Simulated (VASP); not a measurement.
# ZrO2 (Fm-3m) in VASP: a series of runs

Runs on ZrO2. Level: PBE+D3(BJ). Tasks: single point.

Everything below comes from runs of VASP 6.6.1. Logs are shortened: lines on timing, memory, paths and dates and some standing lists are left out, and cuts for length are marked.

## (1) The cell of the first run

It takes space group Fm-3m (No. 225, cubic). The conventional cell has a = 5.090 Å, b = 5.090 Å, c = 5.090 Å, α = 90.00°, β = 90.00°, γ = 90.00°. Zr (site symmetry m-3m) has 8 O at 2.20 Å within 2.9 Å. O (site symmetry -43m) has 4 Zr at 2.20 Å and 6 O at 2.55 Å within 2.9 Å.

## (2) Single point, PBE+D3(BJ)

Contents of INCAR:

```
  ALGO = Normal
  EDIFF = 1E-6
  ENCUT = 600
  GGA = PE
  GGA_COMPAT = False
  ISIF = 2
  ISMEAR = 0
  IVDW = 12
  LASPH = True
  LCHARG = True
  LELF = True
  LREAL = False
  LVHAR = True
  LWAVE = False
  NBANDS = 19
  NELM = 120
  PREC = Accurate
  SIGMA = 0.1
```

Contents of KPOINTS:

```
k-points
0
Gamma
  6 6 6
```

Contents of POSCAR:

```
ZrO2
1.0
    0.0000000000      2.5450727100      2.5450727100
    2.5450727100      0.0000000000      2.5450727100
    2.5450727100      2.5450727100      0.0000000000
Zr O
1 2
Direct
    0.0000000000      0.0000000000      0.0000000000
    0.2500000000      0.2500000000      0.2500000000
    0.7500000000      0.7500000000      0.7500000000
```

Potentials or basis: VASP PAW PBE potentials, release 64 (Zr_sv, O).

Command:

```sh
$ cat potpaw_PBE.64/Zr_sv/POTCAR potpaw_PBE.64/O/POTCAR > POTCAR
$ mpirun -np 1 vasp_std > vasp.out
```

OUTCAR:

```text
EDIFF = 1E-6
   ENCUT = 600
   GGA = PE
   ISIF = 2
   ISMEAR = 0
   IVDW = 12
   LASPH = True
   LREAL = False
   NELM = 120
   PREC = Accurate
 IVDW          = 12

 ion  position               nearest neighbor table
   1  0.000  0.000  0.000-   3 2.20   3 2.20   3 2.20   2 2.20   3 2.20   2 2.20   2 2.20   2 2.20

   2  0.250  0.250  0.250-   1 2.20   1 2.20   1 2.20   1 2.20
   3  0.750  0.750  0.750-   1 2.20   1 2.20   1 2.20   1 2.20

  LATTYP: Found a face centered cubic cell.
 ALAT       =     5.0901454200

  Lattice vectors:

 A1 = (   0.0000000000,   2.5450727100,   2.5450727100)
 A2 = (   2.5450727100,   0.0000000000,   2.5450727100)
 A3 = (   2.5450727100,   2.5450727100,   0.0000000000)

Analysis of symmetry for initial positions (statically):
=====================================================================
 Subroutine PRICEL returns:
 Original cell was already a primitive cell.

 Routine SETGRP: Setting up the symmetry group for a
 face centered cubic supercell.

 Subroutine GETGRP returns: Found 48 space group operations
 (whereof 48 operations were pure point group operations)
 out of a pool of 48 trial point group operations.

The static configuration has the point symmetry O_h .

Analysis of symmetry for dynamics (positions and initial velocities):
=====================================================================
 Subroutine PRICEL returns:
 Original cell was already a primitive cell.

 Routine SETGRP: Setting up the symmetry group for a
 face centered cubic supercell.

 Subroutine GETGRP returns: Found 48 space group operations
 (whereof 48 operations were pure point group operations)
 out of a pool of 48 trial point group operations.

The dynamic configuration has the point symmetry O_h .

 Subroutine INISYM returns: Found 48 space group operations
 (whereof 48 operations are pure point group operations),
 and found     1 'primitive' translations

----------------------------------------------------------------------------------------

                                     Primitive cell

  volume of cell :      32.9709

  direct lattice vectors                    reciprocal lattice vectors
     0.000000000  2.545072710  2.545072710    -0.196458041  0.196458041  0.196458041
     2.545072710  0.000000000  2.545072710     0.196458041 -0.196458041  0.196458041
     2.545072710  2.545072710  0.000000000     0.196458041  0.196458041 -0.196458041

  length of vectors
     3.599276344  3.599276344  3.599276344     0.340275309  0.340275309  0.340275309

  position of ions in fractional coordinates (direct lattice)
     0.000000000  0.000000000  0.000000000
     0.250000000  0.250000000  0.250000000
     0.750000000  0.750000000  0.750000000

  ion indices of the primitive-cell ions
   primitive index   ion index
                 1           1
                 2           2
                 3           3

----------------------------------------------------------------------------------------

 KPOINTS: k-points

Automatic generation of k-mesh.
 Grid dimensions read from file:
 generate k-points for:    6    6    6

 Generating k-lattice:

  Cartesian coordinates                     Fractional coordinates (reciprocal lattice)
    -0.032743007  0.032743007  0.032743007     0.166666667  0.000000000  0.000000000
     0.032743007 -0.032743007  0.032743007     0.000000000  0.166666667  0.000000000
     0.032743007  0.032743007 -0.032743007     0.000000000  0.000000000  0.166666667

  Length of vectors
     0.056712552  0.056712552  0.056712552

  Shift w.r.t. Gamma in fractional coordinates (k-lattice)
     0.000000000  0.000000000  0.000000000

 Subroutine IBZKPT returns following result:
 ===========================================

 Found     16 irreducible k-points:

 Following reciprocal coordinates:
            Coordinates               Weight
  0.000000  0.000000  0.000000      1.000000
  0.166667  0.000000  0.000000      8.000000
  0.333333  0.000000  0.000000      8.000000
  0.500000  0.000000  0.000000      4.000000
  0.166667  0.166667  0.000000      6.000000
  0.333333  0.166667  0.000000     24.000000
[... 8 lines left out ...]
 -0.333333  0.333333  0.166667     24.000000
 -0.333333  0.500000  0.166667     12.000000
   k-points           NKPTS =     16   k-points in BZ     NKDIM =     16   number of bands    NBANDS=     19
   number of dos      NEDOS =    301   number of ions     NIONS =      3
   total plane-waves  NPLWV =  27000
   dimension x,y,z NGX =    30 NGY =   30 NGZ =   30
   dimension x,y,z NGXF=    60 NGYF=   60 NGZF=   60
   ions per type =               1   2
   NGX,Y,Z   is equivalent  to a cutoff of  13.86, 13.86, 13.86 a.u.
   NGXF,Y,Z  is equivalent  to a cutoff of  27.71, 27.71, 27.71 a.u.
 SYSTEM =  unknown system
   PREC   = accura    normal or accurate (medium, high low for compatibility)
   ISTART =      0    job   : 0-new  1-cont  2-samecut
   ICHARG =      2    charge: 1-file 2-atom 10-const
   ISPIN  =      1    spin polarized calculation?
   LNONCOLLINEAR =      F non collinear calculations
   LSORBIT =      F    spin-orbit coupling
   LASPH  =      T    aspherical Exc in radial PAW
   ENCUT  =  600.0 eV  44.10 Ry    6.64 a.u.   7.19  7.19  7.19*2*pi/ulx,y,z
   NELM   =    120;   NELMIN=  2; NELMDL= -5     # of ELM steps
   EDIFF  = 0.1E-05   stopping-criterion for ELM
   LREAL  =      F    real-space projection
   EDIFFG = 0.1E-04   stopping-criterion for IOM
   NSW    =      0    number of steps for IOM
   IBRION =     -1    ionic relax: 0-MD 1-quasi-New 2-CG
   NFREE  =      0    steps in history (QN), initial steepest desc. (CG)
   ISIF   =      2    stress and relaxation
   ISYM   =      2    0-nonsym 1-usesym 2-fastsym
   POTIM  = 0.5000    time-step for ionic-motion
   TEBEG  =    0.0;   TEEND  =   0.0 temperature during run
   PSTRESS=    0.0 pullay stress
   NELECT =      24.0000    total number of electrons
   NUPDOWN=      -1.0000    fix difference up-down
   EMIN   =  10.00;   EMAX   =-10.00  energy-range for DOS
   EFERMI =   0.00;   METHOD = LEGACY
   ISMEAR =     0;   SIGMA  =   0.10  broadening in eV -4-tet -1-fermi 0-gaus
   EFERMI_NEDOS =   21; number of points for ismear=-14 and -15
   IALGO  =     38    algorithm
   IMIX   =      4    mixing-type and parameters
     AMIX     =   0.40;   BMIX     =  1.00
     AMIX_MAG =   1.60;   BMIX_MAG =  1.00
  volume/ion in A,a.u.               =      10.99        74.17
  Fermi-wavevector in a.u.,A,eV,Ry     =   1.472657  2.782919 29.507224  2.168720
  Thomas-Fermi vector in A             =   2.587645
   LORBIT       =      0    0 simple, 1 ext, 2 COOP (PROOUT), +10 PAW based schemes
   GGA     = PE    functional components
   LHFCALC =     F    Hartree Fock is set to
   AEXX    =    0.0000 exact exchange contribution
   IVDW    =    12    specifies the selected vdW correction
   LEPSILON=     F    determine dielectric tensor
   LRPA    =     F    only Hartree local field effects (RPA)
 non-spin polarized calculation
 Gauss-broadening in eV      SIGMA  =   0.10
  energy-cutoff  :      600.00
  volume of cell :       32.97
 maximum number of plane-waves:      1113
 NGX is ok and might be reduce to    30
   NGX = 15   NGY = 15   NGZ = 15

 number of electron      23.9999995 magnetization

 Free energy of the ion-electron system (eV)
  ---------------------------------------------------
  ext. energy  EPLUGINS =         0.00000000
  ---------------------------------------------------
  free energy    TOTEN  =       -28.56590043 eV

  energy without entropy =      -28.56590043  energy(sigma->0) =      -28.56590043

 E-fermi :   7.8291     XC(G=0): -11.7820

 val. band max:        7.2205865448   @ k =   0.5000   0.5000   0.0000
 cond. band min:      10.5744203611   @ k =   0.0000   0.0000   0.0000
 fundamental gap:      3.3538338162
 Fermi energy:         7.8291034586

 k-point     1 :       0.0000    0.0000    0.0000
  band No.  band energies     occupation
      1     -40.8675      2.00000
      2     -18.6878      2.00000
      3     -18.6878      2.00000
      4     -18.6878      2.00000
      5     -10.9747      2.00000
      6      -8.4183      2.00000
[... 11 lines left out ...]
     18      16.5864      0.00000
     19      21.6060      0.00000

 k-point     2 :       0.1667    0.0000    0.0000
  band No.  band energies     occupation
      1     -40.8559      2.00000
      2     -18.8751      2.00000
      3     -18.7055      2.00000
      4     -18.7055      2.00000
      5     -10.6113      2.00000
      6      -8.6718      2.00000
[... 11 lines left out ...]
     18      16.2163      0.00000
     19      21.0443      0.00000

 k-point     3 :       0.3333    0.0000    0.0000
  band No.  band energies     occupation
      1     -40.8325      2.00000
      2     -19.2145      2.00000
      3     -18.7404      2.00000
      4     -18.7404      2.00000
      5     -10.0717      2.00000
      6      -8.9091      2.00000
[... 11 lines left out ...]
     18      16.6686      0.00000
     19      20.4940      0.00000

 k-point     4 :       0.5000    0.0000    0.0000
  band No.  band energies     occupation
      1     -40.8208      2.00000
      2     -19.3703      2.00000
      3     -18.7577      2.00000
      4     -18.7577      2.00000
      5     -10.0155      2.00000
      6      -8.7740      2.00000
[... 11 lines left out ...]
     18      16.2599      0.00000
     19      21.2270      0.00000

 k-point     5 :       0.1667    0.1667    0.0000
  band No.  band energies     occupation
      1     -40.8520      2.00000
      2     -18.8956      2.00000
      3     -18.7318      2.00000
      4     -18.7318      2.00000
      5     -10.4708      2.00000
      6      -8.7709      2.00000
[... 11 lines left out ...]
     18      16.0459      0.00000
     19      21.3601      0.00000

 k-point     6 :       0.3333    0.1667    0.0000
  band No.  band energies     occupation
      1     -40.8326      2.00000
      2     -19.1407      2.00000
      3     -18.7920      2.00000
      4     -18.7710      2.00000
      5      -9.9046      2.00000
      6      -9.0756      2.00000
[... 11 lines left out ...]
     18      16.8204      0.00000
     19      21.1730      0.00000

 k-point     7 :       0.5000    0.1667    0.0000
  band No.  band energies     occupation
      1     -40.8169      2.00000
      2     -19.3062      2.00000
      3     -18.8760      2.00000
      4     -18.7840      2.00000
      5      -9.7574      2.00000
      6      -8.9508      2.00000
[... 11 lines left out ...]
     18      17.3927      0.00000
     19      21.4588      0.00000

 k-point     8 :      -0.3333    0.1667    0.0000
  band No.  band energies     occupation
      1     -40.8208      2.00000
      2     -19.2509      2.00000
      3     -18.8945      2.00000
      4     -18.7580      2.00000
      5      -9.7585      2.00000
      6      -9.0194      2.00000
[... 11 lines left out ...]
     18      17.4918      0.00000
     19      21.2599      0.00000

 k-point     9 :      -0.1667    0.1667    0.0000
  band No.  band energies     occupation
      1     -40.8403      2.00000
      2     -19.0469      2.00000
      3     -18.8033      2.00000
      4     -18.7188      2.00000
      5     -10.1394      2.00000
      6      -8.9515      2.00000
[... 11 lines left out ...]
     18      16.7530      0.00000
     19      21.0642      0.00000

 k-point    10 :       0.3333    0.3333    0.0000
  band No.  band energies     occupation
      1     -40.8209      2.00000
      2     -19.2613      2.00000
      3     -18.8187      2.00000
      4     -18.8187      2.00000
      5      -9.4253      2.00000
      6      -9.3695      2.00000
[... 11 lines left out ...]
     18      17.1084      0.00000
     19      22.4033      0.00000

 k-point    11 :       0.5000    0.3333    0.0000
  band No.  band energies     occupation
      1     -40.8092      2.00000
      2     -19.3310      2.00000
      3     -18.9300      2.00000
      4     -18.8360      2.00000
      5      -9.4949      2.00000
      6      -9.0644      2.00000
[... 11 lines left out ...]
     18      18.8960      0.00000
     19      22.0612      0.00000

 k-point    12 :      -0.3333    0.3333    0.0000
  band No.  band energies     occupation
      1     -40.8092      2.00000
      2     -19.1800      2.00000
      3     -19.1226      2.00000
      4     -18.8059      2.00000
      5      -9.4305      2.00000
      6      -9.1128      2.00000
[... 11 lines left out ...]
     18      18.7987      0.00000
     19      22.5481      0.00000

 k-point    13 :       0.5000    0.5000    0.0000
  band No.  band energies     occupation
      1     -40.8053      2.00000
      2     -19.4250      2.00000
      3     -18.8617      2.00000
      4     -18.8617      2.00000
      5      -9.6305      2.00000
      6      -8.8592      2.00000
[... 11 lines left out ...]
     18      20.6850      0.00000
     19      20.8815      0.00000

 k-point    14 :       0.5000    0.3333    0.1667
  band No.  band energies     occupation
      1     -40.8170      2.00000
      2     -19.2301      2.00000
      3     -18.9433      2.00000
      4     -18.8003      2.00000
      5      -9.4295      2.00000
      6      -9.2770      2.00000
[... 11 lines left out ...]
     18      18.0241      0.00000
     19      21.9054      0.00000

 k-point    15 :      -0.3333    0.3333    0.1667
  band No.  band energies     occupation
      1     -40.8092      2.00000
      2     -19.2225      2.00000
      3     -19.0606      2.00000
      4     -18.8256      2.00000
      5      -9.4252      2.00000
      6      -9.1181      2.00000
[... 11 lines left out ...]
     18      18.6478      0.00000
     19      22.2323      0.00000

 k-point    16 :      -0.3333    0.5000    0.1667
  band No.  band energies     occupation
      1     -40.8053      2.00000
      2     -19.2929      2.00000
      3     -19.0119      2.00000
      4     -18.8647      2.00000
      5      -9.4253      2.00000
      6      -9.0403      2.00000
[... 11 lines left out ...]
     18      19.7976      0.00000
     19      22.0572      0.00000

------------------------ aborting loop because EDIFF is reached ----------------------------------------

 Edisp (eV)   -0.80095

 E8    (eV) :    -0.3423

  FORCE on cell =-STRESS in cart. coord.  units (eV):
  Direction    XX          YY          ZZ          XY          YZ          ZX
  --------------------------------------------------------------------------------------
  -------------------------------------------------------------------------------------
  Total      -0.05886    -0.05886    -0.05886     0.00000     0.00000     0.00000
  in kB      -2.86030    -2.86030    -2.86030     0.00000     0.00000     0.00000
  external pressure =       -2.86 kB  Pullay stress =        0.00 kB

 VOLUME and BASIS-vectors are now :
 -----------------------------------------------------------------------------
  energy-cutoff  :      600.00
  volume of cell :       32.97
      direct lattice vectors                 reciprocal lattice vectors
     0.000000000  2.545072710  2.545072710    -0.196458041  0.196458041  0.196458041
     2.545072710  0.000000000  2.545072710     0.196458041 -0.196458041  0.196458041
     2.545072710  2.545072710  0.000000000     0.196458041  0.196458041 -0.196458041

 POSITION                                       TOTAL-FORCE (eV/Angst)
 -----------------------------------------------------------------------------------
      0.00000      0.00000      0.00000        -0.000000      0.000000     -0.000000
      1.27254      1.27254      1.27254        -0.000000     -0.000000     -0.000000
      3.81761      3.81761      3.81761         0.000000      0.000000      0.000000
 -----------------------------------------------------------------------------------
    total drift:                                0.000000     -0.000000      0.000000

  FREE ENERGIE OF THE ION-ELECTRON SYSTEM (eV)
  ---------------------------------------------------
  free  energy   TOTEN  =       -29.3668522413 eV

  energy  without entropy=      -29.3668522413  energy(sigma->0) =      -29.36685224
```

Wall time 32 s (1 thread of Intel Xeon 8259CL, shared host); peak memory 0.18 GiB.

Results:

```yaml
Free_energy: -29.3669 eV
Pressure: -0.3 GPa
Band_gap_on_the_k_mesh: 3.35 eV (least direct gap 3.80 eV)
Dispersion_energy_per_atom: -0.267 eV
```

Levels at points of the mesh, in eV from the valence-band top:
```tsv
k point	band 10	band 11	band 12	band 13	band 14	band 15
(0.00, 0.00, 0.00)	-0.53	-0.53	-0.53	3.35	3.35	6.58
(0.50, 0.00, 0.00)	-2.47	-1.64	-1.64	3.99	3.99	6.09
(0.50, 0.50, 0.00)	-1.51	-1.51	0.00	3.80	4.74	5.83
```

## (3) Single point, PBE+D3(BJ)

Contents of INCAR:

```
SYSTEM = ZrO2
PREC = Accurate ; ENCUT = 600
EDIFF = 1E-6 ; ISMEAR = 0
SIGMA = 0.02 ; LREAL = .False.
LASPH = .True. ; NELM = 120
ALGO = Normal ; ISIF = 2
LWAVE = .False. ; LCHARG = .True.
GGA = PE ; IVDW = 12
LELF = .True. ; LVHAR = .True.
NBANDS = 19 ; GGA_COMPAT = .False.
```

Contents of KPOINTS:

```
regular mesh
0
Gamma
  8 8 8
  0 0 0
```

Contents of POSCAR:

```
ZrO2
1.0
    0.0000000000      2.5438274420      2.5438274420
    2.5438274420      0.0000000000      2.5438274420
    2.5438274420      2.5438274420      0.0000000000
Zr O
1 2
Direct
    0.0000000000      0.0000000000      0.0000000000
    0.2500000000      0.2500000000      0.2500000000
    0.7500000000      0.7500000000      0.7500000000
```

Potentials or basis: VASP PAW PBE potentials, release 64 (Zr_sv, O).

Command:

```sh
$ cat potpaw_PBE.64/Zr_sv/POTCAR potpaw_PBE.64/O/POTCAR > POTCAR
$ mpirun -np 1 vasp_std > vasp.out
```

Wall time 49 s (1 thread of Intel Xeon 8259CL, shared host); peak memory 0.19 GiB.

Results (log left out):

- Free energy: -29.3668 eV
- Pressure: 0.1 GPa
- Band gap on the k mesh: 3.36 eV (least direct gap 3.80 eV)
- Dispersion energy per atom: -0.267 eV

Levels at points of the mesh, in eV from the valence-band top:
| k point | band 10 | band 11 | band 12 | band 13 | band 14 | band 15 |
| --- | --- | --- | --- | --- | --- | --- |
| (0.00, 0.00, 0.00) | -0.53 | -0.53 | -0.53 | 3.36 | 3.36 | 6.59 |
| (0.50, 0.00, 0.00) | -2.47 | -1.64 | -1.64 | 4.00 | 4.00 | 6.10 |
| (0.50, 0.50, 0.00) | -1.51 | -1.51 | 0.00 | 3.80 | 4.75 | 5.84 |

A k mesh can miss the band edges.
